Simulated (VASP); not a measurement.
# PbS (Fm-3m) in VASP: a series of runs

Runs on PbS. Level: PBE+D3(BJ). Tasks: single point.

Program: VASP 6.6.1. These are calculated values, not measurements. Logs are shortened: lines on timing, memory, paths and dates and some standing lists are left out, and cuts for length are marked.

## 1. The cell of the first run

It takes space group Fm-3m (No. 225, cubic). The conventional cell has a = 5.936 Å, b = 5.936 Å, c = 5.936 Å, α = 90.00°, β = 90.00°, γ = 90.00°. Within 3.9 Å of Pb (site symmetry m-3m) lie 6 S at 2.97 Å. S (site symmetry m-3m) has 6 Pb at 2.97 Å within 3.9 Å.

## 2. Single point, PBE+D3(BJ)

The input, INCAR:

```
PREC = Accurate
ENCUT = 500
EDIFF = 1E-6
ISMEAR = 0
SIGMA = 0.02
LREAL = False
LASPH = True
NELM = 120
ALGO = Normal
ISIF = 2
LWAVE = False
LCHARG = False
GGA = PE
IVDW = 12
NBANDS = 17
GGA_COMPAT = False
```

The input, KPOINTS:

```
regular mesh
0
Gamma
  10 10 10
```

The input, POSCAR:

```
PbS
1.0
    0.0000000000      2.9679283571      2.9679283571
    2.9679283571      0.0000000000      2.9679283571
    2.9679283571      2.9679283571      0.0000000000
Pb S
1 1
Direct
    0.0000000000      0.0000000000      0.0000000000
    0.5000000000      0.5000000000      0.5000000000
```

Potentials or basis: VASP PAW PBE potentials, release 64 (Pb_d, S).

Command:

```bash
> cat potpaw_PBE.64/Pb_d/POTCAR potpaw_PBE.64/S/POTCAR > POTCAR
> mpirun -np 1 vasp_std > vasp.out
```

OUTCAR:

```text
PREC = Accurate
   ENCUT = 500
   EDIFF = 1E-6
   ISMEAR = 0
   LREAL = False
   LASPH = True
   NELM = 120
   ISIF = 2
   GGA = PE
   IVDW = 12
 IVDW          = 12

 ion  position               nearest neighbor table
   1  0.000  0.000  0.000-   2 2.97   2 2.97   2 2.97   2 2.97   2 2.97   2 2.97
   2  0.500  0.500  0.500-   1 2.97   1 2.97   1 2.97   1 2.97   1 2.97   1 2.97

  LATTYP: Found a face centered cubic cell.
 ALAT       =     5.9358567142

  Lattice vectors:

 A1 = (   0.0000000000,   2.9679283571,   2.9679283571)
 A2 = (   2.9679283571,   0.0000000000,   2.9679283571)
 A3 = (   2.9679283571,   2.9679283571,   0.0000000000)

Analysis of symmetry for initial positions (statically):
=====================================================================
 Subroutine PRICEL returns:
 Original cell was already a primitive cell.

 Routine SETGRP: Setting up the symmetry group for a
 face centered cubic supercell.

 Subroutine GETGRP returns: Found 48 space group operations
 (whereof 48 operations were pure point group operations)
 out of a pool of 48 trial point group operations.

The static configuration has the point symmetry O_h .

Analysis of symmetry for dynamics (positions and initial velocities):
=====================================================================
 Subroutine PRICEL returns:
 Original cell was already a primitive cell.

 Routine SETGRP: Setting up the symmetry group for a
 face centered cubic supercell.

 Subroutine GETGRP returns: Found 48 space group operations
 (whereof 48 operations were pure point group operations)
 out of a pool of 48 trial point group operations.

The dynamic configuration has the point symmetry O_h .

 Subroutine INISYM returns: Found 48 space group operations
 (whereof 48 operations are pure point group operations),
 and found     1 'primitive' translations

----------------------------------------------------------------------------------------

                                     Primitive cell

  volume of cell :      52.2866

  direct lattice vectors                    reciprocal lattice vectors
     0.000000000  2.967928357  2.967928357    -0.168467678  0.168467678  0.168467678
     2.967928357  0.000000000  2.967928357     0.168467678 -0.168467678  0.168467678
     2.967928357  2.967928357  0.000000000     0.168467678  0.168467678 -0.168467678

  length of vectors
     4.197284535  4.197284535  4.197284535     0.291794578  0.291794578  0.291794578

[... 78 lines left out ...]
   ENCUT  =  500.0 eV  36.75 Ry    6.06 a.u.   7.65  7.65  7.65*2*pi/ulx,y,z
   NELM   =    120;   NELMIN=  2; NELMDL= -5     # of ELM steps
   EDIFF  = 0.1E-05   stopping-criterion for ELM
   LREAL  =      F    real-space projection
   EDIFFG = 0.1E-04   stopping-criterion for IOM
   NSW    =      0    number of steps for IOM
   IBRION =     -1    ionic relax: 0-MD 1-quasi-New 2-CG
   NFREE  =      0    steps in history (QN), initial steepest desc. (CG)
   ISIF   =      2    stress and relaxation
   ISYM   =      2    0-nonsym 1-usesym 2-fastsym
   POTIM  = 0.5000    time-step for ionic-motion
   TEBEG  =    0.0;   TEEND  =   0.0 temperature during run
   PSTRESS=    0.0 pullay stress
   NELECT =      20.0000    total number of electrons
   NUPDOWN=      -1.0000    fix difference up-down
   EMIN   =  10.00;   EMAX   =-10.00  energy-range for DOS
   EFERMI =   0.00;   METHOD = LEGACY
   ISMEAR =     0;   SIGMA  =   0.02  broadening in eV -4-tet -1-fermi 0-gaus
   EFERMI_NEDOS =   21; number of points for ismear=-14 and -15
   IALGO  =     38    algorithm
   IMIX   =      4    mixing-type and parameters
     AMIX     =   0.40;   BMIX     =  1.00
     AMIX_MAG =   1.60;   BMIX_MAG =  1.00
  volume/ion in A,a.u.               =      26.14       176.42
  Fermi-wavevector in a.u.,A,eV,Ry     =   1.188378  2.245710 19.214736  1.412243
  Thomas-Fermi vector in A             =   2.324509
   LORBIT       =      0    0 simple, 1 ext, 2 COOP (PROOUT), +10 PAW based schemes
   GGA     = PE    functional components
   LHFCALC =     F    Hartree Fock is set to
   AEXX    =    0.0000 exact exchange contribution
   IVDW    =    12    specifies the selected vdW correction
   LEPSILON=     F    determine dielectric tensor
   LRPA    =     F    only Hartree local field effects (RPA)
 non-spin polarized calculation
 Gauss-broadening in eV      SIGMA  =   0.02
  energy-cutoff  :      500.00
  volume of cell :       52.29
 maximum number of plane-waves:      1363
   NGX = 15   NGY = 15   NGZ = 15

 number of electron      19.9999998 magnetization

 Free energy of the ion-electron system (eV)
  ---------------------------------------------------
  ext. energy  EPLUGINS =         0.00000000
  ---------------------------------------------------
  free energy    TOTEN  =        -8.75707022 eV

  energy without entropy =       -8.75707022  energy(sigma->0) =       -8.75707022

 E-fermi :   5.9092     XC(G=0):  -9.6718

 val. band max:        5.7921238166   @ k =   0.5000   0.0000   0.0000
 cond. band min:       6.1639804042   @ k =   0.5000   0.0000   0.0000
 fundamental gap:      0.3718565876
 Fermi energy:         5.9091616432

 k-point     1 :       0.0000    0.0000    0.0000
  band No.  band energies     occupation
      1     -11.0272      2.00000
      2     -11.0272      2.00000
      3     -11.0272      2.00000
      4     -11.0106      2.00000
      5     -11.0106      2.00000
      6      -7.7834      2.00000
[... 457 lines left out ...]
      4     -10.9819      2.00000
      5     -10.9771      2.00000
      6      -6.5393      2.00000
[... 9 lines left out ...]
     16      16.8229      0.00000
     17      17.4306      0.00000

 [... further k-points ...]

------------------------ aborting loop because EDIFF is reached ----------------------------------------

 Edisp (eV)   -0.69285

 E8    (eV) :    -0.3120

  FORCE on cell =-STRESS in cart. coord.  units (eV):
  Direction    XX          YY          ZZ          XY          YZ          ZX
  --------------------------------------------------------------------------------------
  -------------------------------------------------------------------------------------
  Total      -0.04247    -0.04247    -0.04247    -0.00000    -0.00000     0.00000
  in kB      -1.30151    -1.30151    -1.30151    -0.00000    -0.00000     0.00000
  external pressure =       -1.30 kB  Pullay stress =        0.00 kB

 VOLUME and BASIS-vectors are now :
 -----------------------------------------------------------------------------
  energy-cutoff  :      500.00
  volume of cell :       52.29
      direct lattice vectors                 reciprocal lattice vectors
     0.000000000  2.967928357  2.967928357    -0.168467678  0.168467678  0.168467678
     2.967928357  0.000000000  2.967928357     0.168467678 -0.168467678  0.168467678
     2.967928357  2.967928357  0.000000000     0.168467678  0.168467678 -0.168467678

 POSITION                                       TOTAL-FORCE (eV/Angst)
 -----------------------------------------------------------------------------------
      0.00000      0.00000      0.00000         0.000000     -0.000000     -0.000000
      2.96793      2.96793      2.96793         0.000000      0.000000      0.000000
 -----------------------------------------------------------------------------------
    total drift:                                0.000000     -0.000000     -0.000000

  FREE ENERGIE OF THE ION-ELECTRON SYSTEM (eV)
  ---------------------------------------------------
  free  energy   TOTEN  =        -9.4499170647 eV

  energy  without entropy=       -9.4499170647  energy(sigma->0) =       -9.44991706
```

Run time: 32 s. Hardware: 1 thread of Intel Xeon 8481C, shared host; peak memory 0.21 GiB.

What came out:

```
Free energy                : -9.4499 eV
Pressure                   : -0.1 GPa
Band gap on the k mesh     : 0.37 eV
Dispersion energy per atom : -0.346 eV
```

Caveat: spin-orbit coupling is left out, which moves the levels of the heavy elements. A k mesh can miss the band edges.

## 3. Single point, PBE+D3(BJ) (28.76 Å³/atom)

This run uses another cell than the first one, of 28.76 Å³/atom.

The input, INCAR:

```
ALGO = Normal
EDIFF = 1E-6
ENCUT = 500
GGA = PE
GGA_COMPAT = F
ISIF = 2
ISMEAR = 0
IVDW = 12
LASPH = T
LCHARG = F
LREAL = F
LWAVE = F
NBANDS = 17
NELM = 120
PREC = Accurate
SIGMA = 0.02
```

The input, KPOINTS:

```
k-points
0
Gamma
  10 10 10
```

The input, POSCAR:

```
PbS
1.0
    0.0000000000      3.0637334272      3.0637334272
    3.0637334272      0.0000000000      3.0637334272
    3.0637334272      3.0637334272      0.0000000000
Pb S
1 1
Direct
    0.0000000000      0.0000000000      0.0000000000
    0.5000000000      0.5000000000      0.5000000000
```

Potentials or basis: VASP PAW PBE potentials, release 64 (Pb_d, S).

Command:

```bash
> cat potpaw_PBE.64/Pb_d/POTCAR potpaw_PBE.64/S/POTCAR > POTCAR
> mpirun -np 1 vasp_std > vasp.out
```

Run time: 26 s. Hardware: 1 thread of Intel Xeon 8481C, shared host; peak memory 0.2 GiB.

It converged, with:

* Free energy: -9.3732 eV
* Pressure: -3.8 GPa
* Band gap on the k mesh: 0.67 eV
* Dispersion energy per atom: -0.317 eV

Levels at points of the mesh, in eV from the valence-band top:
```
           k point  band 7  band 8  band 9  band 10  band 11  band 12  band 13  band 14
(0.00, 0.00, 0.00)   -6.13   -1.63   -1.63    -1.63     5.00     5.00     5.00     7.04
(0.50, 0.00, 0.00)   -8.25   -1.30   -1.30     0.00     0.67     2.23     2.23     8.62
(0.50, 0.50, 0.00)   -7.00   -4.31   -2.75    -2.75     4.35     5.33     5.40     5.40
```

Caveat: the cell stands under tension; spin-orbit coupling is left out, which moves the levels of the heavy elements.

## 4. Single point, PBE+D3(BJ) (26.93 Å³/atom)

This run uses another cell than the first one, of 26.93 Å³/atom.

The input, INCAR:

```
SYSTEM = PbS
PREC = Accurate ; ENCUT = 500
EDIFF = 1E-6 ; ISMEAR = 0
SIGMA = 0.02 ; LREAL = .FALSE.
LASPH = .TRUE. ; NELM = 120
ALGO = Normal ; ISIF = 2
LWAVE = .FALSE. ; LCHARG = .TRUE.
GGA = PE ; IVDW = 12
LELF = .TRUE. ; LVHAR = .TRUE.
NBANDS = 17 ; GGA_COMPAT = .FALSE.
```

The input, KPOINTS:

```
regular mesh
0
G
  10 10 10
  0 0 0
```

The input, POSCAR:

```
PbS
1.0
    0.0000000000      2.9973156976      2.9973156976
    2.9973156976      0.0000000000      2.9973156976
    2.9973156976      2.9973156976      0.0000000000
Pb S
1 1
Direct
    0.0000000000      0.0000000000      0.0000000000
    0.5000000000      0.5000000000      0.5000000000
```

Command:

```bash
> cat potpaw_PBE.64/Pb_d/POTCAR potpaw_PBE.64/S/POTCAR > POTCAR
> mpirun -np 1 vasp_std > vasp.out
```

It took 22 s on 1 thread of Intel Xeon (Emerald Rapids), shared host; peak memory 0.2 GiB.

The run converged. Its results:

* Free energy: -9.4415 eV
* Pressure: -1.7 GPa
* Band gap on the k mesh: 0.48 eV
* Dispersion energy per atom: -0.336 eV

Levels at points of the mesh, in eV from the valence-band top:
```
           k point  band 6  band 7  band 8  band 9  band 10  band 11  band 12  band 13  band 14  band 15
(0.00, 0.00, 0.00)  -13.28   -6.06   -1.98   -1.98    -1.98     5.15     5.15     5.15     6.84     6.84
(0.50, 0.00, 0.00)  -12.12   -8.64   -1.62   -1.62     0.00     0.48     2.06     2.06     8.66    10.21
(0.50, 0.50, 0.00)  -11.74   -7.13   -4.89   -3.20    -3.20     4.03     5.50     5.59     5.59    11.18
```

Caveat: spin-orbit coupling is left out, which moves the levels of the heavy elements.

## 5. Single point, PBE+D3(BJ) (23.79 Å³/atom)

This run uses another cell than the first one, of 23.79 Å³/atom.

The input, INCAR:

```
SYSTEM = PbS
PREC = Accurate ; ENCUT = 500
EDIFF = 1E-6 ; ISMEAR = 0
SIGMA = 0.02 ; LREAL = .FALSE.
LASPH = .TRUE. ; NELM = 120
ALGO = Normal ; ISIF = 2
LWAVE = .FALSE. ; LCHARG = .FALSE.
GGA = PE ; IVDW = 12
NBANDS = 17 ; GGA_COMPAT = .FALSE.
```

KPOINTS is that of step 4.

The input, POSCAR:

```
PbS
1.0
    0.0000000000      2.8760772319      2.8760772319
    2.8760772319      0.0000000000      2.8760772319
    2.8760772319      2.8760772319      0.0000000000
Pb S
1 1
Direct
    0.0000000000      0.0000000000      0.0000000000
    0.5000000000      0.5000000000      0.5000000000
```

Command:

```bash
> cat potpaw_PBE.64/Pb_d/POTCAR potpaw_PBE.64/S/POTCAR > POTCAR
> mpirun -np 1 vasp_std > vasp.out
```

Run time: 27 s. Hardware: 1 thread of Intel Xeon 8481C, shared host; peak memory 0.2 GiB.

The run converged. Its results:

- Free energy: -9.3622 eV
- Pressure: 6.4 GPa
- Band gap on the k mesh: 0.02 eV
- Dispersion energy per atom: -0.381 eV

Levels at points of the mesh, in eV from the valence-band top:
```csv
k point,band 7,band 8,band 9,band 10,band 11,band 12,band 13,band 14
"(0.00, 0.00, 0.00)",-5.96,-2.77,-2.77,-2.77,5.38,5.38,5.38,6.37
"(0.50, 0.00, 0.00)",-9.55,-2.29,-2.29,0.00,0.02,1.63,1.63,8.66
"(0.50, 0.50, 0.00)",-7.46,-6.14,-4.19,-4.19,3.33,5.78,5.94,5.94
```

Caveat: the cell stands under pressure; spin-orbit coupling is left out, which moves the levels of the heavy elements.

## 6. Single point, PBE+D3(BJ)

This run uses another cell than the first one, of 26.09 Å³/atom.

The input, INCAR:

```
SYSTEM = PbS
PREC = Accurate
ENCUT = 500
EDIFF = 1E-6
ISMEAR = 0
SIGMA = 0.02
LREAL = .FALSE.
LASPH = .TRUE.
NELM = 120
ALGO = Normal
ISIF = 2
LWAVE = .FALSE.
LCHARG = .FALSE.
GGA = PE
IVDW = 12
NBANDS = 17
GGA_COMPAT = .FALSE.
```

KPOINTS is that of step 5.

The input, POSCAR:

```
PbS
1.0
    0.0000000000      2.9657500000      2.9657500000
    2.9657500000      0.0000000000      2.9657500000
    2.9657500000      2.9657500000      0.0000000000
Pb S
1 1
Direct
    0.0000000000      0.0000000000      0.0000000000
    0.5000000000      0.5000000000      0.5000000000
```

Potentials or basis: VASP PAW PBE potentials, release 64 (Pb_d, S).

Command:

```bash
> cat potpaw_PBE.64/Pb_d/POTCAR potpaw_PBE.64/S/POTCAR > POTCAR
> mpirun -np 1 vasp_std > vasp.out
```

Wall time 35 s (1 thread of Intel Xeon (Emerald Rapids), shared host); peak memory 0.2 GiB.

The run converged. Its results:

```
Free energy                : -9.4499 eV
Pressure                   : 0.0 GPa
Band gap on the k mesh     : 0.36 eV
Dispersion energy per atom : -0.347 eV
```

Levels at points of the mesh, in eV from the valence-band top:
```csv
k point,band 6,band 7,band 8,band 9,band 10,band 11,band 12,band 13,band 14,band 15
"(0.00, 0.00, 0.00)",-13.60,-6.04,-2.17,-2.17,-2.17,5.21,5.21,5.21,6.73,6.73
"(0.50, 0.00, 0.00)",-12.36,-8.85,-1.78,-1.78,0.00,0.36,1.96,1.96,8.66,10.12
"(0.50, 0.50, 0.00)",-11.92,-7.20,-5.20,-3.44,-3.44,3.86,5.58,5.68,5.68,11.17
```

Caveat: spin-orbit coupling is left out, which moves the levels of the heavy elements.

## 7. Summary

```csv
cell,gap on the mesh (eV),pressure (GPa)
"a = 4.197 Å, angles 60.0°, 2 atoms",0.37,-0.1
"a = 4.333 Å, angles 60.0°, 2 atoms",0.67,-3.8
"a = 4.239 Å, angles 60.0°, 2 atoms",0.48,-1.7
"a = 4.067 Å, angles 60.0°, 2 atoms",0.02,6.4
"a = 4.194 Å, angles 60.0°, 2 atoms",0.36,0.0
```

Alike in all rows: task single point; level PBE+D3(BJ); potentials or basis VASP PAW PBE potentials, release 64 (Pb_d, S); no spin polarisation; k mesh 10 × 10 × 10; cutoff (eV) 500; smearing gaussian 0.02 eV.

Caveats: spin-orbit coupling is left out, which moves the levels of the heavy elements; the cell stands under tension (at least some runs); the cell stands under pressure (at least some runs).

Absolute energies hang on the potentials; compare differences alone.
